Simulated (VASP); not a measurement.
# GaSb in VASP: notebook

Runs on GaSb. Level: PBE+D3(BJ). Tasks: single point.

Everything below comes from runs of VASP 6.6.1. Logs are shortened: lines on timing, memory, paths and dates and some standing lists are left out, and cuts for length are marked.

### Step 1. The cell of the first run

The cell holds a slab with vacuum, 4 atoms: a = 4.349 Å, b = 4.349 Å, c = 18.910 Å, α = 90.00°, β = 90.00°, γ = 120.00°.

### Step 2. Single point, PBE+D3(BJ)

File INCAR:

```
SYSTEM = GaSb
PREC = Accurate
ENCUT = 400
EDIFF = 1E-6
ISMEAR = 0
SIGMA = 0.05
LREAL = .FALSE.
LASPH = .TRUE.
NELM = 120
ALGO = Normal
ISIF = 2
LWAVE = .FALSE.
LCHARG = .FALSE.
LDIPOL = .TRUE.
IDIPOL = 3
DIPOL = 0.5 0.5 0.377
GGA = PE
IVDW = 12
NBANDS = 26
GGA_COMPAT = .FALSE.
NELMDL = -8
```

File KPOINTS:

```
Automatic mesh
0
G
  6 6 1
  0 0 0
```

File POSCAR:

```
GaSb
1.0
    4.3491655393      0.0000000000      0.0000000000
   -2.1745827696      3.7664878423      0.0000000000
    0.0000000000      0.0000000000     18.9102905197
Ga Sb
2 2
Direct
    0.3333333333      0.6666666667      0.2752546427
    0.0000000000      1.0000000000      0.5161364660
    0.6666666667      0.3333333333      0.2379656725
    0.3333333333      0.6666666667      0.4788474958
```

Potentials or basis: VASP PAW PBE potentials, release 64 (Ga_d, Sb).

Launch:

```console
> cat potpaw_PBE.64/Ga_d/POTCAR potpaw_PBE.64/Sb/POTCAR > POTCAR
> mpirun -np 1 vasp_std > vasp.out
```

OUTCAR:

```text
SYSTEM = GaSb
   PREC = Accurate
   ENCUT = 400
   EDIFF = 1E-6
   ISMEAR = 0
   LREAL = .FALSE.
   LASPH = .TRUE.
   NELM = 120
   ISIF = 2
   GGA = PE
   IVDW = 12
   NELMDL = -8
 IVDW          = 12

 ion  position               nearest neighbor table
   1  0.333  0.667  0.275-   3 2.61   3 2.61   3 2.61
   2  0.000  0.000  0.516-   4 2.61   4 2.61   4 2.61
   3  0.667  0.333  0.238-   1 2.61   1 2.61   1 2.61
   4  0.333  0.667  0.479-   2 2.61   2 2.61   2 2.61

  LATTYP: Found a hexagonal cell.
 ALAT       =     4.3491655393
 C/A-ratio  =     4.3480273052

  Lattice vectors:

 A1 = (   4.3491655393,   0.0000000000,   0.0000000000)
 A2 = (  -2.1745827696,   3.7664878423,   0.0000000000)
 A3 = (   0.0000000000,   0.0000000000,  18.9102905197)

Analysis of symmetry for initial positions (statically):
=====================================================================
 Subroutine PRICEL returns:
 Original cell was already a primitive cell.

 Routine SETGRP: Setting up the symmetry group for a
 hexagonal supercell.

 Subroutine GETGRP returns: Found  6 space group operations
 (whereof  6 operations were pure point group operations)
 out of a pool of 24 trial point group operations.

The static configuration has the point symmetry C_3v.

Analysis of symmetry for dynamics (positions and initial velocities):
=====================================================================
 Subroutine PRICEL returns:
 Original cell was already a primitive cell.

 Routine SETGRP: Setting up the symmetry group for a
 hexagonal supercell.

 Subroutine GETGRP returns: Found  6 space group operations
 (whereof  6 operations were pure point group operations)
 out of a pool of 24 trial point group operations.

The dynamic configuration has the point symmetry C_3v.

 Subroutine INISYM returns: Found  6 space group operations
 (whereof  6 operations are pure point group operations),
 and found     1 'primitive' translations

----------------------------------------------------------------------------------------

                                     Primitive cell

  volume of cell :     309.7710

  direct lattice vectors                    reciprocal lattice vectors
     4.349165539  0.000000000  0.000000000     0.229929165  0.132749665  0.000000000
    -2.174582770  3.766487842  0.000000000     0.000000000  0.265499330  0.000000000
     0.000000000  0.000000000 18.910290520     0.000000000  0.000000000  0.052881261

  length of vectors
     4.349165539  4.349165539 18.910290520     0.265499330  0.265499330  0.052881261

  position of ions in fractional coordinates (direct lattice)
     0.333333333  0.666666667  0.275254643
     0.000000000  0.000000000  0.516136466
     0.666666667  0.333333333  0.237965673
     0.333333333  0.666666667  0.478847496

  ion indices of the primitive-cell ions
   primitive index   ion index
                 1           1
                 2           2
                 3           3
                 4           4

----------------------------------------------------------------------------------------

 KPOINTS: Automatic mesh

Automatic generation of k-mesh.
 Grid dimensions read from file:
 generate k-points for:    6    6    1

 Generating k-lattice:

  Cartesian coordinates                     Fractional coordinates (reciprocal lattice)
     0.038321527  0.022124944  0.000000000     0.166666667  0.000000000  0.000000000
     0.000000000  0.044249888  0.000000000     0.000000000  0.166666667  0.000000000
     0.000000000  0.000000000  0.052881261     0.000000000  0.000000000  1.000000000

  Length of vectors
     0.044249888  0.044249888  0.052881261

  Shift w.r.t. Gamma in fractional coordinates (k-lattice)
     0.000000000  0.000000000  0.000000000

 Subroutine IBZKPT returns following result:
 ===========================================

 Found      7 irreducible k-points:

 Following reciprocal coordinates:
            Coordinates               Weight
  0.000000  0.000000  0.000000      1.000000
  0.166667 -0.000000  0.000000      6.000000
  0.333333  0.000000  0.000000      6.000000
  0.500000 -0.000000  0.000000      3.000000
  0.166667  0.166667  0.000000      6.000000
  0.333333  0.166667  0.000000     12.000000
  0.333333  0.333333  0.000000      2.000000
   k-points           NKPTS =      7   k-points in BZ     NKDIM =      7   number of bands    NBANDS=     26
   number of dos      NEDOS =    301   number of ions     NIONS =      4
   total plane-waves  NPLWV =  98784
   dimension x,y,z NGX =    28 NGY =   28 NGZ =  126
   dimension x,y,z NGXF=    56 NGYF=   56 NGZF=  252
   ions per type =               2   2
   NGX,Y,Z   is equivalent  to a cutoff of  10.70, 10.70, 11.08 a.u.
   NGXF,Y,Z  is equivalent  to a cutoff of  21.41, 21.41, 22.15 a.u.
 SYSTEM =  GaSb
   PREC   = accura    normal or accurate (medium, high low for compatibility)
   ISTART =      0    job   : 0-new  1-cont  2-samecut
   ICHARG =      2    charge: 1-file 2-atom 10-const
   ISPIN  =      1    spin polarized calculation?
   LNONCOLLINEAR =      F non collinear calculations
   LSORBIT =      F    spin-orbit coupling
   LASPH  =      T    aspherical Exc in radial PAW
   ENCUT  =  400.0 eV  29.40 Ry    5.42 a.u.   7.09  7.09 30.84*2*pi/ulx,y,z
   NELM   =    120;   NELMIN=  2; NELMDL= -8     # of ELM steps
   EDIFF  = 0.1E-05   stopping-criterion for ELM
   LREAL  =      F    real-space projection
   EDIFFG = 0.1E-04   stopping-criterion for IOM
   NSW    =      0    number of steps for IOM
   IBRION =     -1    ionic relax: 0-MD 1-quasi-New 2-CG
   NFREE  =      0    steps in history (QN), initial steepest desc. (CG)
   ISIF   =      2    stress and relaxation
   ISYM   =      2    0-nonsym 1-usesym 2-fastsym
   POTIM  = 0.5000    time-step for ionic-motion
   TEBEG  =    0.0;   TEEND  =   0.0 temperature during run
   PSTRESS=    0.0 pullay stress
   NELECT =      36.0000    total number of electrons
   NUPDOWN=      -1.0000    fix difference up-down
   EMIN   =  10.00;   EMAX   =-10.00  energy-range for DOS
   EFERMI =   0.00;   METHOD = LEGACY
   ISMEAR =     0;   SIGMA  =   0.05  broadening in eV -4-tet -1-fermi 0-gaus
   EFERMI_NEDOS =   21; number of points for ismear=-14 and -15
   IALGO  =     38    algorithm
   IMIX   =      4    mixing-type and parameters
     AMIX     =   0.40;   BMIX     =  1.00
     AMIX_MAG =   1.60;   BMIX_MAG =  1.00
  volume/ion in A,a.u.               =      77.44       522.61
  Fermi-wavevector in a.u.,A,eV,Ry     =   0.798906  1.509713  8.683919  0.638250
  Thomas-Fermi vector in A             =   1.905907
   LORBIT       =      0    0 simple, 1 ext, 2 COOP (PROOUT), +10 PAW based schemes
   GGA     = PE    functional components
   LHFCALC =     F    Hartree Fock is set to
   AEXX    =    0.0000 exact exchange contribution
   IVDW    =    12    specifies the selected vdW correction
   LEPSILON=     F    determine dielectric tensor
   LRPA    =     F    only Hartree local field effects (RPA)
 non-spin polarized calculation
 Gauss-broadening in eV      SIGMA  =   0.05
  energy-cutoff  :      400.00
  volume of cell :      309.77
 maximum number of plane-waves:      5661
   NGX = 15   NGY = 15   NGZ = 61

 number of electron      35.9999999 magnetization

 dipolmoment           0.000000      0.000000     -0.112749 electrons x Angstroem

 Free energy of the ion-electron system (eV)
  ---------------------------------------------------
  ext. energy  EPLUGINS =         0.00000000
  ---------------------------------------------------
  free energy    TOTEN  =       -13.27166386 eV

  energy without entropy =      -13.27163942  energy(sigma->0) =      -13.27165164

 E-fermi :  -1.0377     XC(G=0):  -4.2416

 val. band max:       -1.1474975363   @ k =   0.0000   0.0000   0.0000
 cond. band min:      -0.9352927646   @ k =   0.0000   0.0000   0.0000
 fundamental gap:      0.2122047716
 Fermi energy:        -1.0376602467

 k-point     1 :       0.0000    0.0000    0.0000
  band No.  band energies     occupation
      1     -16.4546      2.00000
      2     -16.4004      2.00000
      3     -16.4004      2.00000
      4     -16.3377      2.00000
      5     -16.3377      2.00000
      6     -15.7185      2.00000
[... 18 lines left out ...]
     25       3.0520      0.00000
     26       3.0520      0.00000

 k-point     2 :       0.1667   -0.0000    0.0000
  band No.  band energies     occupation
      1     -16.4502      2.00000
      2     -16.4044      2.00000
      3     -16.4006      2.00000
      4     -16.3402      2.00000
      5     -16.3335      2.00000
      6     -15.7142      2.00000
[... 18 lines left out ...]
     25       3.1973      0.00000
     26       3.3532      0.00000

 k-point     3 :       0.3333    0.0000    0.0000
  band No.  band energies     occupation
      1     -16.4411      2.00000
      2     -16.4127      2.00000
      3     -16.4009      2.00000
      4     -16.3452      2.00000
      5     -16.3249      2.00000
      6     -15.7055      2.00000
[... 18 lines left out ...]
     25       4.5691      0.00000
     26       4.5924      0.00000

 k-point     4 :       0.5000   -0.0000    0.0000
  band No.  band energies     occupation
      1     -16.4360      2.00000
      2     -16.4173      2.00000
      3     -16.4011      2.00000
      4     -16.3476      2.00000
      5     -16.3204      2.00000
      6     -15.7007      2.00000
[... 18 lines left out ...]
     25       4.8172      0.00000
     26       5.0915      0.00000

 k-point     5 :       0.1667    0.1667    0.0000
  band No.  band energies     occupation
      1     -16.4432      2.00000
      2     -16.4103      2.00000
      3     -16.4012      2.00000
      4     -16.3435      2.00000
      5     -16.3275      2.00000
      6     -15.7074      2.00000
[... 18 lines left out ...]
     25       3.5136      0.00000
     26       4.0605      0.00000

 k-point     6 :       0.3333    0.1667    0.0000
  band No.  band energies     occupation
      1     -16.4345      2.00000
      2     -16.4174      2.00000
      3     -16.4022      2.00000
      4     -16.3468      2.00000
      5     -16.3217      2.00000
      6     -15.6991      2.00000
[... 18 lines left out ...]
     25       4.2175      0.00000
     26       4.9457      0.00000

 k-point     7 :       0.3333    0.3333    0.0000
  band No.  band energies     occupation
      1     -16.4272      2.00000
      2     -16.4231      2.00000
      3     -16.4033      2.00000
      4     -16.3472      2.00000
      5     -16.3209      2.00000
      6     -15.6912      2.00000
[... 18 lines left out ...]
     25       4.7640      0.00000
     26       5.0177      0.00000

------------------------ aborting loop because EDIFF is reached ----------------------------------------

 vacuum level on the upper side and lower side of the slab       (xc-potential included)        -0.615         0.535

 Edisp (eV)   -0.75671

 E8    (eV) :    -0.3634

  FORCE on cell =-STRESS in cart. coord.  units (eV):
  Direction    XX          YY          ZZ          XY          YZ          ZX
  --------------------------------------------------------------------------------------
  -------------------------------------------------------------------------------------
  Total      -0.03174    -0.03174    -1.25556    -0.00000     0.00000     0.00000
  in kB      -0.16415    -0.16415    -6.49394    -0.00000     0.00000     0.00000
  external pressure =       -2.27 kB  Pullay stress =        0.00 kB

 VOLUME and BASIS-vectors are now :
 -----------------------------------------------------------------------------
  energy-cutoff  :      400.00
  volume of cell :      309.77
      direct lattice vectors                 reciprocal lattice vectors
     4.349165539  0.000000000  0.000000000     0.229929165  0.132749665  0.000000000
    -2.174582770  3.766487842  0.000000000     0.000000000  0.265499330  0.000000000
     0.000000000  0.000000000 18.910290520     0.000000000  0.000000000  0.052881261

 POSITION                                       TOTAL-FORCE (eV/Angst)
 -----------------------------------------------------------------------------------
     -0.00000      2.51099      5.20515         0.000000      0.000000      0.282366
      0.00000      0.00000      9.76029        -0.000000     -0.000000      0.000821
      2.17458      1.25550      4.50000        -0.000000      0.000000      0.009606
     -0.00000      2.51099      9.05515        -0.000000     -0.000000     -0.292793
 -----------------------------------------------------------------------------------
    total drift:                               -0.000002     -0.000000      0.000271

  FREE ENERGIE OF THE ION-ELECTRON SYSTEM (eV)
  ---------------------------------------------------
  free  energy   TOTEN  =       -14.0283781116 eV

  energy  without entropy=      -14.0283536786  energy(sigma->0) =      -14.02836590

 vacuum level on the upper side and lower side of the slab         2.737         3.977
```

It took 82 s on 1 thread of Intel Xeon (Emerald Rapids), shared host; peak memory 0.3 GiB.

What came out:

* Free energy: -14.0284 eV
* Largest force: 0.293 eV/Å
* Band gap on the k mesh: 0.21 eV
* Dispersion energy per atom: -0.189 eV

Forces on the atoms (eV/Å):
```
Ga   0.000  0.000  0.282
Ga   0.000  0.000  0.001
Sb   0.000  0.000  0.010
Sb   0.000  0.000 -0.293
```

Levels at points of the mesh, in eV from the valence-band top:
| k point | band 14 | band 15 | band 16 | band 17 | band 18 | band 19 | band 20 | band 21 | band 22 | band 23 |
| --- | --- | --- | --- | --- | --- | --- | --- | --- | --- | --- |
| (0.00, 0.00, 0.00) | -2.31 | -0.75 | -0.75 | 0.00 | 0.00 | 0.21 | 0.92 | 2.11 | 3.48 | 3.48 |
| (0.50, 0.00, 0.00) | -5.75 | -2.08 | -1.50 | -1.34 | -0.62 | 0.61 | 1.39 | 1.55 | 2.37 | 5.10 |

Caveat: semilocal functionals underestimate gaps, and a narrow one can read as zero; spin-orbit coupling is left out, which moves the levels of the heavy elements.

### Step 3. Single point, PBE+D3(BJ)

File INCAR:

```
PREC     = Accurate       # precision mode
ENCUT    = 400            # plane-wave cutoff, eV
EDIFF    = 1E-6           # SCF threshold, eV
ISMEAR   = 0              # smearing method
SIGMA    = 0.05           # smearing width, eV
LREAL    = False          # projectors in reciprocal space
LASPH    = True           # aspherical terms in the spheres
NELM     = 120            # most SCF steps
ALGO     = Normal         # electronic algorithm
ISIF     = 2              # what is computed and relaxed
LWAVE    = False          # write WAVECAR
LCHARG   = False          # write CHGCAR
LDIPOL   = True         
IDIPOL   = 3            
DIPOL    = 0.5 0.5 0.377
GGA      = PE             # functional
IVDW     = 12             # dispersion correction
ISYM     = 0            
NBANDS   = 26             # bands
GGA_COMPAT= False        
NELMDL   = -8
```

File KPOINTS:

```
Automatic mesh
0
Gamma
  6 6 1
```

File POSCAR:

```
GaSb
1.0
    4.3491655393      0.0000000000      0.0000000000
   -2.1745827696      3.7664878423      0.0000000000
    0.0000000000      0.0000000000     18.9102905197
Ga Sb
2 2
Direct
    0.3333333333      0.6666666667      0.2752546427
    0.6666666667      1.3333333333      0.5161364660
    0.6666666667      0.3333333333      0.2379656725
    1.0000000000      1.0000000000      0.4788474958
```

Potentials or basis: VASP PAW PBE potentials, release 64 (Ga_d, Sb).

Launch:

```console
> cat potpaw_PBE.64/Ga_d/POTCAR potpaw_PBE.64/Sb/POTCAR > POTCAR
> mpirun -np 1 vasp_std > vasp.out
```

OUTCAR:

```text
PREC = Accurate
   ENCUT = 400
   EDIFF = 1E-6
   ISMEAR = 0
   LREAL = False
   LASPH = True
   NELM = 120
   ISIF = 2
   GGA = PE
   IVDW = 12
   ISYM = 0
   NELMDL = -8
 IVDW          = 12

 ion  position               nearest neighbor table
   1  0.333  0.667  0.275-   3 2.61   3 2.61   3 2.61
   2  0.667  0.333  0.516-   4 2.61   4 2.61   4 2.61
   3  0.667  0.333  0.238-   1 2.61   1 2.61   1 2.61
   4  0.000  0.000  0.479-   2 2.61   2 2.61   2 2.61

IMPORTANT INFORMATION: All symmetrisations will be switched off!
NOSYMM: (Re-)initialisation of all symmetry stuff for point group C_1.

----------------------------------------------------------------------------------------
[... 741 lines left out ...]
  Total      -0.20801    -0.20812    -0.69246    -0.00010     0.00000    -0.00000
  in kB      -1.07587    -1.07645    -3.58151    -0.00053     0.00000    -0.00000
  external pressure =       -1.91 kB  Pullay stress =        0.00 kB

 VOLUME and BASIS-vectors are now :
 -----------------------------------------------------------------------------
  energy-cutoff  :      400.00
  volume of cell :      309.77
      direct lattice vectors                 reciprocal lattice vectors
     4.349165539  0.000000000  0.000000000     0.229929165  0.132749665  0.000000000
    -2.174582770  3.766487842  0.000000000     0.000000000  0.265499330  0.000000000
     0.000000000  0.000000000 18.910290520     0.000000000  0.000000000  0.052881261

 POSITION                                       TOTAL-FORCE (eV/Angst)
 -----------------------------------------------------------------------------------
     -0.00000      2.51099      5.20515         0.000000     -0.000000      0.122740
      2.17458      1.25550      9.76029        -0.000003      0.000001     -0.000904
      2.17458      1.25550      4.50000         0.000001     -0.000000      0.019628
      0.00000      0.00000      9.05515         0.000002     -0.000001     -0.141464
 -----------------------------------------------------------------------------------
    total drift:                               -0.000004      0.000001      0.000167

  FREE ENERGIE OF THE ION-ELECTRON SYSTEM (eV)
  ---------------------------------------------------
  free  energy   TOTEN  =       -13.9503329041 eV

  energy  without entropy=      -13.9503329041  energy(sigma->0) =      -13.95033290

 vacuum level on the upper side and lower side of the slab         2.929         3.794
```

stdout:

```text
POSCAR found type information on POSCAR GaSb
 POSCAR found :  2 types and       4 ions
 scaLAPACK will be used
 LDA part: xc-table for (Slater+PW92), standard interpolation
 POSCAR, INCAR and KPOINTS ok, starting setup
 FFT: planning ... GRIDC
 FFT: planning ... GRID_SOFT
 FFT: planning ... GRID
 WAVECAR not read
 entering main loop
```

Run time: 3.5 min. Hardware: 1 thread of Intel Xeon (Emerald Rapids), shared host; peak memory 0.34 GiB.

Results:

```yaml
Free_energy: -13.9503 eV
Largest_force: 0.141 eV/Å
Band_gap_on_the_k_mesh: 0.54 eV
Dispersion_energy_per_atom: -0.190 eV
```

Forces in eV/Å, atoms in the order of the input:
```
Ga   0.000  0.000  0.123
Ga   0.000  0.000 -0.001
Sb   0.000  0.000  0.020
Sb   0.000  0.000 -0.141
```

Caveat: semilocal functionals underestimate gaps, and a narrow one can read as zero; spin-orbit coupling is left out, which moves the levels of the heavy elements.
